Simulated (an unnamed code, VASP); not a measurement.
**NiSb2: VASP beside the unnamed code**

Contents of INCAR:

```
PREC = Accurate
ENCUT = 520
EDIFF = 1E-7
ISMEAR = 0
SIGMA = 0.1
LREAL = False
LASPH = True
NELM = 60
ALGO = Normal
ISIF = 2
LWAVE = False
LCHARG = False
GGA = PS
NBANDS = 29
```

The input KPOINTS:

```
Automatic mesh
0
Gamma
  8 6 10
```

POSCAR

```
NiSb2
1.0
    5.1504399531      0.0000000000      0.0000000000
    0.0000000000      6.2752737717      0.0000000000
    0.0000000000      0.0000000000      3.8311616668
Ni Sb
2 4
Direct
    0.0000000000      0.0000000000      0.0000000000
    0.5000000000      0.5000000000      0.5000000000
    0.2207161714      0.3578192933      0.0000000000
    0.7792838286      0.6421807067      0.0000000000
    0.7207161714      0.1421807067      0.5000000000
    0.2792838286      0.8578192933      0.5000000000
```

Input for the unnamed code:

```yaml
crystal:
  lattice:
    - [5.1504399492, 0.0, 0.0]
    - [0.0, 6.2752737763, 0.0]
    - [0.0, 0.0, 3.8311616656]
  atoms:
    - { symbol: Ni, position: [0.0, 0.0, 0.0] }
    - { symbol: Ni, position: [0.5, 0.5, 0.5] }
    - { symbol: Sb, position: [0.2207161712, 0.3578192932, 0.0] }
    - { symbol: Sb, position: [0.7792838288, 0.6421807068, 0.0] }
    - { symbol: Sb, position: [0.7207161712, 0.1421807068, 0.5] }
    - { symbol: Sb, position: [0.2792838288, 0.8578192932, 0.5] }
basis:
  ecutwfc: 420
kpoints:
  mp_grid: { grid: [8, 6, 10] }
  band_path:
    path:
      - [[0.0, 0.0, 0.0], [0.5, 0.0, 0.0], [0.5, 0.5, 0.0], [0.0, 0.5, 0.0], [0.0, 0.0, 0.0], [0.0, 0.0, 0.5], [0.5, 0.0, 0.5], [0.5, 0.5, 0.5], [0.0, 0.5, 0.5], [0.0, 0.0, 0.5]]
      - [[0.5, 0.0, 0.0], [0.5, 0.0, 0.5]]
      - [[0.0, 0.5, 0.0], [0.0, 0.5, 0.5]]
      - [[0.5, 0.5, 0.0], [0.5, 0.5, 0.5]]
    npoints: 14
hamiltonian:
  xc: pbesol
scf:
  occupations: { method: gaussian, width: 0.1 }
  n_extra_bands: 15
output:
  forces: true
  stress: true
  eigenvalues: true
  populations: true
  dos: { projected: true, de: 0.02, nscf_kmesh: { grid: [12, 9, 15] } }
  bader: true
  write_density: true
  write_potential: true
  elf: true
  volumetric_format: npy
```

Alike in both runs: task single point; functional PBEsol; k mesh 8 × 6 × 10; occupations gaussian, width 0.1 eV; no spin polarisation.

|  | VASP | unnamed code |
| --- | --- | --- |
| version | VASP 6.6.1 | unnamed code |
| potentials or method | VASP PAW PBE potentials, release 64 (Ni, Sb) | scalar-relativistic, plane waves, PAW |
| plane-wave cutoff (eV) | 520 | 420 |
| valence electrons in the cell | 40 | 96 |

```csv
,VASP,unnamed code,unnamed code less VASP
gap on the k mesh at the Fermi level (eV),none,none,-
pressure (GPa),0.0,0.0,-0.03
"traceless stress, the component that is largest in VASP (GPa)",-0.08,0.01,+0.093
rms of the force components (eV/Å),0.012,0.001,-0.0112
```

VASP's potentials were made for PBE, not for PBEsol. Atom by atom the forces differ by 0.012 eV/Å (rms over components). A gap of «none» marks a metal or a gap that the smearing closes. VASP's potentials hold 40 valence electrons a cell and the unnamed code's 96, so a difference there can come from the potentials and not from the codes.

Spin-orbit coupling is off throughout.

Time and hardware:

|  | VASP | unnamed code |
| --- | --- | --- |
| wall time | not given | 216 s |
| run on | 1 core | 1 thread |
| processor | Intel Xeon 8259CL | Arm Neoverse V2 |
| launch command | `mpirun -np 1 vasp_std > vasp.out` | `dft run input.yaml --threads 1 --pin off --max-ram 2560MiB --backend cpu --events-out ev --progress --plain --runs-dir out` |

Each time is that of a single run on a shared host, so it is rough. A time includes anything else that the run computed. The unnamed code was a development build.
